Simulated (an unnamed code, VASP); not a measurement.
# Ba2S: VASP beside the unnamed code

Contents of POSCAR:

```
Ba2S
1.0
    0.0000000000      5.0870820000      0.0000000000
    5.0870820000      0.0000000000      0.0000000000
    2.5435410000      2.5435410000     -8.6073820000
Ba S
4 2
Direct
    0.5000000000      0.0000000000      0.0000000000
    0.0000000000      0.5000000000      0.0000000000
    0.3250000000      0.3250000000      0.3500000000
    0.6750000000      0.6750000000      0.6500000000
    0.1360000000      0.1360000000      0.7280000000
    0.8640000000      0.8640000000      0.2720000000
```

INCAR.step1

```
PREC     = Accurate       # precision mode
ENCUT    = 520            # plane-wave cutoff, eV
ISMEAR   = -1             # smearing method
SIGMA    = 0.0133         # smearing width, eV
LREAL    = F              # projectors in reciprocal space
LASPH    = T              # aspherical terms in the spheres
NELM     = 60             # most SCF steps
NBANDS   = 35             # bands
GGA      = PE             # functional
ALGO     = Normal         # electronic algorithm
EDIFF    = 1E-4           # SCF threshold, eV
LWAVE    = T              # write WAVECAR
LCHARG   = F              # write CHGCAR
```

The input INCAR.step2:

```
PREC     = Accurate       # precision mode
ENCUT    = 520            # plane-wave cutoff, eV
EDIFF    = 1E-6           # SCF threshold, eV
ISMEAR   = -1             # smearing method
SIGMA    = 0.0133         # smearing width, eV
LREAL    = F              # projectors in reciprocal space
LASPH    = T              # aspherical terms in the spheres
NELM     = 60             # most SCF steps
ALGO     = Normal         # electronic algorithm
ISIF     = 2              # what is computed and relaxed
LWAVE    = F              # write WAVECAR
LCHARG   = F              # write CHGCAR
METAGGA  = R2SCAN         # meta-GGA
LMIXTAU  = T            
NBANDS   = 35             # bands
ISTART   = 1
```

File KPOINTS:

```
Automatic mesh
0
Gamma
  7 7 7
```

Input for the unnamed code:

```yaml
crystal:
  lattice:
    - [0.0, 5.087082, 0.0]
    - [5.087082, 0.0, 0.0]
    - [2.543541, 2.543541, -8.607382]
  atoms:
    - { symbol: Ba, position: [0.5, 0.0, 0.0] }
    - { symbol: Ba, position: [0.0, 0.5, 0.0] }
    - { symbol: Ba, position: [0.325, 0.325, 0.35] }
    - { symbol: Ba, position: [0.675, 0.675, 0.65] }
    - { symbol: S, position: [0.136, 0.136, 0.728] }
    - { symbol: S, position: [0.864, 0.864, 0.272] }
  symmetry: { tolerance: 0.0003 }
kpoints:
  mp_grid: { grid: [7, 7, 7], shift: [0, 0, 0] }
  band_path:
    path:
      - [0.0, 0.0, 0.0]
      - [0.5, 0.5, 0.5]
      - [0.5, 0.5, 0.25]
      - [0.0, 0.5, 0.0]
      - [0.0, 0.0, 0.0]
      - [0.0, 0.0, -0.5]
      - [0.0, 0.45633783, -0.27183109]
      - [0.0, 0.54366217, 0.27183109]
      - [0.0, 0.0, 0.0]
      - [0.5, 0.5, 0.5]
      - [0.45633783, 0.54366217, 0.5]
    npoints: 6
magnetization:
  spin_polarized: false
scf:
  occupations: { method: fermi_dirac, width: 0.0133 }
  lower_state_search: "off"
  max_iter: 200
hamiltonian:
  pseudopotentials: { kind: paw }
  xc: r2scan
basis:
  ecutwfc: 500
  fft_grid_basis: typed
output:
  forces: true
  stress: true
  eigenvalues: true
  bader: true
  populations: true
  elf: true
  write_potential: true
  volumetric_format: npy
  dos:
    e_range: [-12, 8]
    de: 0.05
    projected: { site_lists: { Ba: [Ba], S: [S] } }
checkpoint:
  read: saved_state
```

Alike in both runs: task single point; functional r2SCAN; k mesh 7 × 7 × 7; occupations fermi-dirac, width 0.0133 eV; no spin polarisation.

```csv
,VASP,unnamed code
version,VASP 6.6.1,unnamed code
potentials or method,"VASP PAW PBE potentials, release 64 (Ba_sv, S)",PAW plane waves
plane-wave cutoff (eV),520,500
valence electrons in the cell,52,52
```

```tsv
	VASP	unnamed code	unnamed code less VASP
pressure (GPa)	-1.1	-1.6	-0.49
traceless stress, the component that is largest in VASP (GPa)	0.63	0.66	+0.024
rms of the force components (eV/Å)	0.262	0.263	+0.0003
```

VASP's potentials were made for PBE, not for r2SCAN. Atom by atom the forces differ by 0.008 eV/Å (rms over components).

Neither program's run includes spin-orbit coupling.
